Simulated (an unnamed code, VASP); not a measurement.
Ru: VASP beside the unnamed code

```
Ru
1.0
     2.91020    0.00000    0.00000
    -1.45510    2.52031    0.00000
     0.00000    0.00000    4.12480
Ru
2
Direct
  0.33333 0.66667 0.25000
  0.66667 0.33333 0.75000
```

Alike in both runs: task single point; functional PBE; k mesh 18 × 18 × 10; occupations gaussian, width 0.15 eV; no spin polarisation.

|  | VASP | unnamed code |
| --- | --- | --- |
| version | VASP 6.6.1 | unnamed code |
| potentials or method | VASP PAW PBE potentials, release 64 (Ru_pv) | scalar-relativistic, plane waves, PAW |
| plane-wave cutoff (eV) | 520 | 420 |
| valence electrons in the cell | 28 | 32 |

VASP gave:

```
gap on the k mesh at the Fermi level (eV)                     : none
pressure (GPa)                                                : -19.2
traceless stress, the component that is largest in VASP (GPa) : 19.41
```

**Question.** Estimate the unnamed code's values.

**Answer.** gap on the k mesh at the Fermi level (eV): none; pressure (GPa): -19.2; traceless stress, the component that is largest in VASP (GPa): 19.45.

A gap of «none» marks a metal or a gap that the smearing closes. VASP's potentials hold 28 valence electrons a cell and the unnamed code's 32, so a difference there can come from the potentials and not from the codes.

Cost of the runs:

- unnamed code: 11 s of wall time on 1 thread of an Arm Neoverse N1, started by `dft run input.yaml --threads 1 --pin off --max-ram 2048MiB --backend cpu --events-out ev --progress --plain --runs-dir out`.

Each run was timed once on a host shared with other jobs, which can slow it. A time includes anything else that the run computed. The unnamed code was a development build.
